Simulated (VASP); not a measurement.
Set up this calculation in VASP 6.6.1, as the native input.

```
Task                   : single point
Functional             : PBE
Potentials or basis    : VASP PAW PBE potentials, release 64 (Mo_sv, Te)
Cutoff                 : 520 eV
k mesh                 : 4 × 4 × 6
Occupations            : fermi-dirac, width 0.02 eV
Spin                   : no spin polarisation
Dipole correction      : no
Further INCAR settings : ALGO = Normal; EDIFF = 1e-06; NBANDS = 35
```

The structure of Te2Mo lies in POSCAR:

```
Te2Mo
1.0
    6.6419834218      0.0000000000      0.0000000000
    0.0000000000      6.6419834218      0.0000000000
    0.0000000000      0.0000000000      3.6274815994
Mo Te
2 4
Direct
    0.0000000000      0.0000000000      0.0000000000
    0.5000000000      0.5000000000      0.5000000000
    0.2863161999      0.2863161999      0.0000000000
    0.2136838001      0.7863161999      0.5000000000
    0.7863161999      0.2136838001      0.5000000000
    0.7136838001      0.7136838001      0.0000000000
```

These files were run (other wordings do the same):

INCAR

```
SYSTEM = Te2Mo
PREC = Accurate
ENCUT = 520
EDIFF = 1E-6
ISMEAR = -1
SIGMA = 0.02
LREAL = .FALSE.
LASPH = .TRUE.
NELM = 100
ALGO = Normal
ISIF = 2
LWAVE = .FALSE.
LCHARG = .TRUE.
GGA = PE
LELF = .TRUE.
LVHAR = .TRUE.
NBANDS = 35
```

KPOINTS

```
Automatic mesh
0
G
  4 4 6
  0 0 0
```

Potentials or basis: VASP PAW PBE potentials, release 64 (Mo_sv, Te).

The run is started by

```console
$ cat potpaw_PBE.64/Mo_sv/POTCAR potpaw_PBE.64/Te/POTCAR > POTCAR
$ mpirun -np 1 vasp_std > vasp.out
```

It gave:

| Item | Value |
| --- | --- |
| Pressure | 0.8 GPa |
| Largest force | 0.021 eV/Å |
| Band gap on the k mesh | zero (bands 26 and 27 overlap by 0.67 eV) |

Caveat: the structure was generated, so it needn't be the stable form of Te2Mo; spin-orbit coupling is left out, which moves the levels of the heavy elements.

Wall time 2.1 min on 1 thread of AMD EPYC 9755 128-Core Processor (shared host), peak memory 0.27 GiB.
